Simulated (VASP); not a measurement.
Set up this calculation in VASP 6.6.1, as the native input.

* Task: single point
* Functional: LDA
* Potentials or basis: VASP PAW LDA potentials, release 64 (Ge_d)
* Cutoff: 520 eV
* k mesh: 8 × 8 × 1
* Occupations: fermi-dirac, width 0.02 eV
* Spin: no spin polarisation
* Dipole correction: yes
* k mesh for the DOS: 12 × 12 × 1
* Occupations for the DOS: tetrahedron
* Further INCAR settings: ALGO = Normal; EDIFF = 1e-06; NBANDS = 51

System: Ge, a slab with vacuum.

```
Ge
1.0
     3.97524    0.00000    0.00000
     0.00000    3.97524    0.00000
     0.00000    0.00000   23.02730
Ge
6
Direct
  0.75000 0.00000 0.34741
  0.25000 0.00000 0.40845
  0.25000 0.50000 0.46948
  0.75000 0.50000 0.53052
  0.75000 0.00000 0.59155
  0.25000 0.00000 0.65259
```

These files were run (other wordings do the same):

POSCAR

```
Ge
1.0
    3.9752393773      0.0000000000      0.0000000000
    0.0000000000      3.9752393773      0.0000000000
    0.0000000000      0.0000000000     23.0273000000
Ge
6
Direct
    0.7500000000      0.0000000000      0.3474137914
    0.2500000000      0.0000000000      0.4084482749
    0.2500000000      0.5000000000      0.4694827583
    0.7500000000      0.5000000000      0.5305172417
    0.7500000000      0.0000000000      0.5915517251
    0.2500000000      0.0000000000      0.6525862086
```

INCAR.step1

```
ALGO = Normal
DIPOL = 0.5 0.5 0.500
EDIFF = 1E-6
ENCUT = 520
IDIPOL = 3
ISIF = 2
ISMEAR = -1
LASPH = T
LCHARG = T
LDIPOL = T
LREAL = F
LWAVE = F
NBANDS = 51
NELM = 100
PREC = Accurate
SIGMA = 0.02
```

KPOINTS.step1

```
k-points
0
Gamma
  8 8 1
```

INCAR.step2

```
ALGO = Normal
DIPOL = 0.5 0.5 0.500
EDIFF = 1E-6
ENCUT = 520
ICHARG = 11
IDIPOL = 3
ISIF = 2
ISMEAR = -5
LASPH = T
LCHARG = F
LDIPOL = T
LORBIT = 10
LREAL = F
LWAVE = F
NBANDS = 51
NEDOS = 1001
NELM = 100
PREC = Accurate
SIGMA = 0.02
```

KPOINTS.step2

```
k-points
0
Gamma
  12 12 1
```

Potentials or basis: VASP PAW LDA potentials, release 64 (Ge_d).

Launch:

```console
$ cat potpaw_LDA.64/Ge_d/POTCAR > POTCAR
$ cp INCAR.step1 INCAR
$ cp KPOINTS.step1 KPOINTS
$ mpirun -np 1 vasp_std > vasp.out
$ cp INCAR.step2 INCAR
$ cp KPOINTS.step2 KPOINTS
$ mpirun -np 1 vasp_std > vasp.out
```

It gave:

* Valence electrons inside the program's atomic spheres: Ge 12.22, 12.46, 12.43 (each value once)

It took 16 min on 1 thread of Oxide Virtual Turin-like Processor (shared host), peak memory 0.65 GiB.
